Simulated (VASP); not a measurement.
# HfTi4S8 in VASP: notebook

Runs on HfTi4S8. Level: PBE. Tasks: single point.

All numbers are computed with VASP 6.6.1; they aren't measurements. Logs are shortened: lines on timing, memory, paths and dates and some standing lists are left out, and cuts for length are marked.

## (1) The cell of the first run

The cell holds a slab with vacuum, 13 atoms: a = 6.820 Å, b = 6.820 Å, c = 14.900 Å, α = 90.00°, β = 90.00°, γ = 120.00°.

## (2) Single point, PBE

INCAR

```
ALGO = Normal
EDIFF = 1E-6
ENCUT = 400
GGA = PE
GGA_COMPAT = F
ISIF = 2
ISMEAR = 0
LASPH = T
LCHARG = F
LREAL = F
LWAVE = F
NBANDS = 65
NELM = 120
NELMDL = -8
PREC = Accurate
SIGMA = 0.15
```

KPOINTS

```
k-points
0
Gamma
  4 4 1
```

POSCAR

```
HfTi4S8
1.0
    6.8200000000      0.0000000000      0.0000000000
   -3.4100000000      5.9062930000      0.0000000000
    0.0000000000      0.0000000000     14.9000000000
Ti S Hf
4 8 1
Direct
    0.0004123333      0.0006240801      0.1669128859
    0.0144455109      0.5076898488      0.1643381879
    0.4934280862     -0.0133488129      0.1643620805
    0.4934496784      0.5076896795      0.1643433557
    0.3510985816      0.1759695972      0.2713980537
    0.1673920908      0.3345712785      0.0703277181
    0.3337657250      0.6673326230      0.2666773826
    0.1674525741      0.8337236233      0.0703105369
    0.8250724592      0.1759692586      0.2713953020
    0.6670834889      0.3339722564      0.0792114094
    0.8251207977      0.6500395426      0.2713909396
    0.6664615030      0.8337124487      0.0703079866
    1.0004063033      1.0006205246      0.3462053691
```

Potentials or basis: VASP PAW PBE potentials, release 64 (Ti_sv, S, Hf_pv).

Command:

```sh
$ cat potpaw_PBE.64/Ti_sv/POTCAR potpaw_PBE.64/S/POTCAR potpaw_PBE.64/Hf_pv/POTCAR > POTCAR
$ mpirun -np 1 vasp_std > vasp.out
```

OUTCAR:

```text
EDIFF = 1E-6
   ENCUT = 400
   GGA = PE
   ISIF = 2
   ISMEAR = 0
   LASPH = T
   LREAL = F
   NELM = 120
   NELMDL = -8
   PREC = Accurate

 ion  position               nearest neighbor table
   1  0.000  0.001  0.167-   6 2.44   8 2.44  12 2.44  11 2.59   9 2.59   5 2.59  13 2.67
   2  0.014  0.508  0.164-   8 2.38   6 2.38  10 2.41   7 2.43  11 2.53   9 2.53
   3  0.493  0.987  0.164-   8 2.38  12 2.38  10 2.41   7 2.43   9 2.53   5 2.53
   4  0.493  0.508  0.164-  12 2.38   6 2.38  10 2.41   7 2.43  11 2.53   5 2.53
   5  0.351  0.176  0.271-  13 2.35   3 2.53   4 2.53   1 2.59
   6  0.167  0.335  0.070-   2 2.38   4 2.38   1 2.44
   7  0.334  0.667  0.267-   3 2.43   4 2.43   2 2.43
   8  0.167  0.834  0.070-   3 2.38   2 2.38   1 2.44
   9  0.825  0.176  0.271-  13 2.35   3 2.53   2 2.53   1 2.59
  10  0.667  0.334  0.079-   3 2.41   4 2.41   2 2.41
  11  0.825  0.650  0.271-  13 2.35   4 2.53   2 2.53   1 2.59
  12  0.666  0.834  0.070-   3 2.38   4 2.38   1 2.44
  13  0.000  0.001  0.346-  11 2.35   9 2.35   5 2.35   1 2.67

  LATTYP: Found a hexagonal cell.
 ALAT       =     6.8200000000
 C/A-ratio  =     2.1847507331

  Lattice vectors:

 A1 = (   6.8200000000,   0.0000000000,   0.0000000000)
 A2 = (  -3.4100000000,   5.9062930000,   0.0000000000)
 A3 = (   0.0000000000,   0.0000000000,  14.9000000000)

Analysis of symmetry for initial positions (statically):
=====================================================================
 Subroutine PRICEL returns:
 Original cell was already a primitive cell.

 Routine SETGRP: Setting up the symmetry group for a
 hexagonal supercell.

 Subroutine GETGRP returns: Found  1 space group operations
 (whereof  1 operations were pure point group operations)
 out of a pool of 24 trial point group operations.

The static configuration has the point symmetry C_1 .

Analysis of symmetry for dynamics (positions and initial velocities):
=====================================================================
 Subroutine PRICEL returns:
 Original cell was already a primitive cell.

 Routine SETGRP: Setting up the symmetry group for a
 hexagonal supercell.

 Subroutine GETGRP returns: Found  1 space group operations
 (whereof  1 operations were pure point group operations)
 out of a pool of 24 trial point group operations.

The dynamic configuration has the point symmetry C_1 .

 Subroutine INISYM returns: Found  1 space group operations
 (whereof  1 operations are pure point group operations),
 and found     1 'primitive' translations

----------------------------------------------------------------------------------------

                                     Primitive cell

  volume of cell :     600.1857

  direct lattice vectors                    reciprocal lattice vectors
     6.820000000  0.000000000  0.000000000     0.146627566  0.084655468  0.000000000
    -3.410000000  5.906293000  0.000000000     0.000000000  0.169310937  0.000000000
     0.000000000  0.000000000 14.900000000     0.000000000  0.000000000  0.067114094

  length of vectors
     6.820000000  6.819999780 14.900000000     0.169310931  0.169310937  0.067114094

  position of ions in fractional coordinates (direct lattice)
     0.000412333  0.000624080  0.166912886
     0.014445511  0.507689849  0.164338188
     0.493428086  0.986651187  0.164362080
     0.493449678  0.507689679  0.164343356
     0.351098582  0.175969597  0.271398054
     0.167392091  0.334571279  0.070327718
     0.333765725  0.667332623  0.266677383
     0.167452574  0.833723623  0.070310537
     0.825072459  0.175969259  0.271395302
     0.667083489  0.333972256  0.079211409
     0.825120798  0.650039543  0.271390940
     0.666461503  0.833712449  0.070307987
     0.000406303  0.000620525  0.346205369

  ion indices of the primitive-cell ions
   primitive index   ion index
                 1           1
                 2           2
                 3           3
                 4           4
                 5           5
                 6           6
                 7           7
                 8           8
                 9           9
                10          10
                11          11
                12          12
                13          13

----------------------------------------------------------------------------------------

 KPOINTS: k-points

Automatic generation of k-mesh.
 Grid dimensions read from file:
 generate k-points for:    4    4    1

 Generating k-lattice:

  Cartesian coordinates                     Fractional coordinates (reciprocal lattice)
     0.036656891  0.021163867  0.000000000     0.250000000  0.000000000  0.000000000
     0.000000000  0.042327734  0.000000000     0.000000000  0.250000000  0.000000000
     0.000000000  0.000000000  0.067114094     0.000000000  0.000000000  1.000000000

  Length of vectors
     0.042327733  0.042327734  0.067114094

  Shift w.r.t. Gamma in fractional coordinates (k-lattice)
     0.000000000  0.000000000  0.000000000

 Subroutine IBZKPT returns following result:
 ===========================================

 Found     10 irreducible k-points:

 Following reciprocal coordinates:
            Coordinates               Weight
  0.000000  0.000000  0.000000      1.000000
  0.250000 -0.000000  0.000000      2.000000
  0.000000  0.250000  0.000000      2.000000
 -0.250000  0.250000  0.000000      2.000000
  0.500000 -0.000000  0.000000      1.000000
  0.000000  0.500000  0.000000      1.000000
  0.500000  0.500000  0.000000      1.000000
  0.250000  0.250000  0.000000      2.000000
 -0.250000  0.500000  0.000000      2.000000
  0.500000  0.250000  0.000000      2.000000
   k-points           NKPTS =     10   k-points in BZ     NKDIM =     10   number of bands    NBANDS=     65
   number of dos      NEDOS =    301   number of ions     NIONS =     13
   total plane-waves  NPLWV = 225792
   dimension x,y,z NGX =    48 NGY =   48 NGZ =   98
   dimension x,y,z NGXF=    96 NGYF=   96 NGZF=  196
   ions per type =               4   8   1
   NGX,Y,Z   is equivalent  to a cutoff of  11.70, 11.70, 10.93 a.u.
   NGXF,Y,Z  is equivalent  to a cutoff of  23.40, 23.40, 21.87 a.u.
 SYSTEM =  unknown system
   PREC   = accura    normal or accurate (medium, high low for compatibility)
   ISTART =      0    job   : 0-new  1-cont  2-samecut
   ICHARG =      2    charge: 1-file 2-atom 10-const
   ISPIN  =      1    spin polarized calculation?
   LNONCOLLINEAR =      F non collinear calculations
   LSORBIT =      F    spin-orbit coupling
   LASPH  =      T    aspherical Exc in radial PAW
   ENCUT  =  400.0 eV  29.40 Ry    5.42 a.u.  11.12 11.12 24.30*2*pi/ulx,y,z
   NELM   =    120;   NELMIN=  2; NELMDL= -8     # of ELM steps
   EDIFF  = 0.1E-05   stopping-criterion for ELM
   LREAL  =      F    real-space projection
   EDIFFG = 0.1E-04   stopping-criterion for IOM
   NSW    =      0    number of steps for IOM
   IBRION =     -1    ionic relax: 0-MD 1-quasi-New 2-CG
   NFREE  =      0    steps in history (QN), initial steepest desc. (CG)
   ISIF   =      2    stress and relaxation
   ISYM   =      2    0-nonsym 1-usesym 2-fastsym
   POTIM  = 0.5000    time-step for ionic-motion
   TEBEG  =    0.0;   TEEND  =   0.0 temperature during run
   PSTRESS=    0.0 pullay stress
   NELECT =     106.0000    total number of electrons
   NUPDOWN=      -1.0000    fix difference up-down
   EMIN   =  10.00;   EMAX   =-10.00  energy-range for DOS
   EFERMI =   0.00;   METHOD = LEGACY
   ISMEAR =     0;   SIGMA  =   0.15  broadening in eV -4-tet -1-fermi 0-gaus
   EFERMI_NEDOS =   21; number of points for ismear=-14 and -15
   IALGO  =     38    algorithm
   IMIX   =      4    mixing-type and parameters
     AMIX     =   0.40;   BMIX     =  1.00
     AMIX_MAG =   1.60;   BMIX_MAG =  1.00
  volume/ion in A,a.u.               =      46.17       311.56
  Fermi-wavevector in a.u.,A,eV,Ry     =   0.918505  1.735723 11.478577  0.843652
  Thomas-Fermi vector in A             =   2.043594
   LORBIT       =      0    0 simple, 1 ext, 2 COOP (PROOUT), +10 PAW based schemes
   GGA     = PE    functional components
   LHFCALC =     F    Hartree Fock is set to
   AEXX    =    0.0000 exact exchange contribution
   IVDW    =     0    specifies the selected vdW correction
   LEPSILON=     F    determine dielectric tensor
   LRPA    =     F    only Hartree local field effects (RPA)
 non-spin polarized calculation
 Gauss-broadening in eV      SIGMA  =   0.15
  energy-cutoff  :      400.00
  volume of cell :      600.19
 maximum number of plane-waves:     10919
 NGX is ok and might be reduce to    48
   NGX = 23   NGY = 23   NGZ = 49

 number of electron     106.0000018 magnetization

 Free energy of the ion-electron system (eV)
  ---------------------------------------------------
  ext. energy  EPLUGINS =         0.00000000
  ---------------------------------------------------
  free energy    TOTEN  =       -89.02465422 eV

  energy without entropy =      -88.91579916  energy(sigma->0) =      -88.97022669

 E-fermi :   0.3241     XC(G=0):  -5.0248

 val. band max:        0.3089102286   @ k =   0.5000  -0.0000   0.0000
 cond. band min:       0.3353261105   @ k =   0.2500  -0.0000   0.0000
 fundamental gap:      0.0264158820
 Fermi energy:         0.3240566704

 k-point     1 :       0.0000    0.0000    0.0000
  band No.  band energies     occupation
      1     -57.5017      2.00000
      2     -57.4910      2.00000
      3     -57.4908      2.00000
      4     -57.0874      2.00000
      5     -33.8811      2.00000
      6     -33.8158      2.00000
[... 57 lines left out ...]
     64       1.7291      0.00000
     65       1.9774      0.00000

 k-point     2 :       0.2500   -0.0000    0.0000
  band No.  band energies     occupation
      1     -57.5006      2.00000
      2     -57.4920      2.00000
      3     -57.4909      2.00000
      4     -57.0874      2.00000
      5     -33.8693      2.00000
      6     -33.8124      2.00000
[... 601 lines left out ...]
     64       1.7328      0.00000
     65       1.8624      0.00000

------------------------ aborting loop because EDIFF is reached ----------------------------------------

  FORCE on cell =-STRESS in cart. coord.  units (eV):
  Direction    XX          YY          ZZ          XY          YZ          ZX
  --------------------------------------------------------------------------------------
  -------------------------------------------------------------------------------------
  Total        4.4284896      4.4406928     -0.6130548     -0.0004419      0.0069563      0.0001517
  in kB       11.8217177     11.8542937     -1.6365310     -0.0011797      0.0185696      0.0004050
  external PRESSURE =       7.3464935 kB  Pullay stress =       0.0000000 kB

 VOLUME and BASIS-vectors are now :
 -----------------------------------------------------------------------------
  energy-cutoff  :      400.00
  volume of cell :      600.19
      direct lattice vectors                 reciprocal lattice vectors
     6.820000000  0.000000000  0.000000000     0.146627566  0.084655468  0.000000000
    -3.410000000  5.906293000  0.000000000     0.000000000  0.169310937  0.000000000
     0.000000000  0.000000000 14.900000000     0.000000000  0.000000000  0.067114094

 POSITION                                       TOTAL-FORCE (eV/Angst)
 -----------------------------------------------------------------------------------
      0.00068      0.00369      2.48700        -0.000151      0.000824      0.051444
     -1.63270      2.99857      2.44864        -0.003385     -0.002810      0.006658
      0.00070      5.82745      2.44899         0.000001      0.004291      0.005171
      1.63410      2.99856      2.44872         0.003227     -0.002722      0.006335
      1.79444      1.03933      4.04383        -0.037320     -0.019523      0.026064
      0.00073      1.97608      1.04788        -0.000218      0.000664     -0.014391
      0.00068      3.94146      3.97349        -0.000052     -0.001238      0.007279
     -1.70097      4.92422      1.04763        -0.002057     -0.001203     -0.013420
      5.02694      1.03933      4.04379         0.037044     -0.019213      0.025918
      3.41066      1.97254      1.18025         0.000193      0.001364     -0.016055
      3.41069      3.83932      4.04373         0.000119      0.034797      0.023173
      1.70231      4.92415      1.04759         0.002295     -0.000812     -0.012982
      0.00065      0.00367      5.15846         0.000303      0.005581     -0.095195
 -----------------------------------------------------------------------------------
    total drift:                               -0.000134     -0.000827     -0.000283

  FREE ENERGIE OF THE ION-ELECTRON SYSTEM (eV)
  ---------------------------------------------------
  free  energy   TOTEN  =       -89.0246542186 eV

  energy  without entropy=      -88.9157991605  energy(sigma->0) =      -88.97022669
```

It took 15 min on 1 thread of Oxide Virtual Turin-like, shared host; peak memory 0.6 GiB.

What came out:

* Free energy: -89.0247 eV
* Largest force: 0.095 eV/Å
* Band gap on the k mesh: zero (bands 53 and 54 overlap by 0.53 eV)

Forces on the atoms (eV/Å):
```
Ti   0.000  0.001  0.051
Ti  -0.003 -0.003  0.007
Ti   0.000  0.004  0.005
Ti   0.003 -0.003  0.006
S   -0.037 -0.020  0.026
S    0.000  0.001 -0.014
S    0.000 -0.001  0.007
S   -0.002 -0.001 -0.013
S    0.037 -0.019  0.026
S    0.000  0.001 -0.016
S    0.000  0.035  0.023
S    0.002 -0.001 -0.013
Hf   0.000  0.006 -0.095
```

Caveat: there is no dipole correction, which matters where the two faces differ; spin-orbit coupling is left out, which moves the levels of the heavy elements.

## (3) Single point, PBE

INCAR

```
PREC = Accurate
ENCUT = 400
EDIFF = 1E-6
ISMEAR = 0
SIGMA = 0.15
LREAL = F
LASPH = T
NELM = 120
ALGO = Normal
ISIF = 2
LWAVE = F
LCHARG = F
GGA = PE
NBANDS = 65
GGA_COMPAT = F
NELMDL = -8
```

KPOINTS

```
regular mesh
0
Gamma
  4 4 1
```

POSCAR

```
HfTi4S8
1.0
    6.8200000000      0.0000000000      0.0000000000
   -3.4100000000      5.9062930000      0.0000000000
    0.0000000000      0.0000000000     14.9000000000
Ti S Hf
4 8 1
Direct
    0.0110271012     -0.0026434517      0.1683320805
    0.0076250257      0.4928673535      0.1640555705
    0.5036366258     -0.0013947835      0.1683328188
    0.5050035099      0.4915841459      0.1681171812
    0.3404887173      0.1626912177      0.2690978523
    0.1756844484      0.3257738822      0.0718393960
    0.3181031562      0.6506922362      0.2699375839
    0.1747249097      0.8305920482      0.0724953691
    0.8495399765      0.1800262872      0.2707604698
    0.6707672171      0.3267271028      0.0722766443
    0.8528410346      0.6495580223      0.2695254362
    0.6733646236      0.8289620918      0.0760755034
    0.6727829315      0.8231294993      0.3363352349
```

Potentials or basis: VASP PAW PBE potentials, release 64 (Ti_sv, S, Hf_pv).

Command:

```sh
$ cat potpaw_PBE.64/Ti_sv/POTCAR potpaw_PBE.64/S/POTCAR potpaw_PBE.64/Hf_pv/POTCAR > POTCAR
$ mpirun -np 1 vasp_std > vasp.out
```

Wall time 19 min (1 thread of Oxide Virtual Turin-like, shared host); peak memory 0.6 GiB.

It converged, with:

```
Free energy            : -89.4566 eV
Largest force          : 0.115 eV/Å
Band gap on the k mesh : zero (bands 53 and 54 overlap by 0.60 eV)
```

Forces on the atoms (eV/Å):
```
Ti   0.020 -0.006  0.007
Ti  -0.032  0.000 -0.015
Ti   0.027 -0.026  0.009
Ti   0.007 -0.010  0.014
S    0.005 -0.026  0.010
S   -0.012  0.003 -0.002
S    0.049  0.010  0.042
S    0.004 -0.003 -0.022
S   -0.001 -0.015  0.015
S   -0.002 -0.010 -0.019
S   -0.053  0.010  0.044
S    0.012 -0.013 -0.012
Hf  -0.024  0.087 -0.072
```

Levels at points of the mesh, in eV from the Fermi level:
```tsv
k point	band 50	band 51	band 52	band 53	band 54	band 55	band 56	band 57
(0.00, 0.00, 0.00)	-1.08	-1.05	-0.59	-0.54	-0.52	0.23	0.24	0.41
(0.50, 0.00, 0.00)	-1.93	-1.66	-0.33	0.07	0.40	0.43	0.50	0.54
(0.00, 0.50, 0.00)	-1.93	-1.66	-0.34	0.07	0.41	0.44	0.49	0.55
(0.50, 0.50, 0.00)	-1.93	-1.66	-0.31	0.08	0.40	0.42	0.51	0.52
```

Caveat: there is no dipole correction, which matters where the two faces differ; spin-orbit coupling is left out, which moves the levels of the heavy elements.

The gap in the log of VASP goes by the Fermi energy; the results here count the filled bands.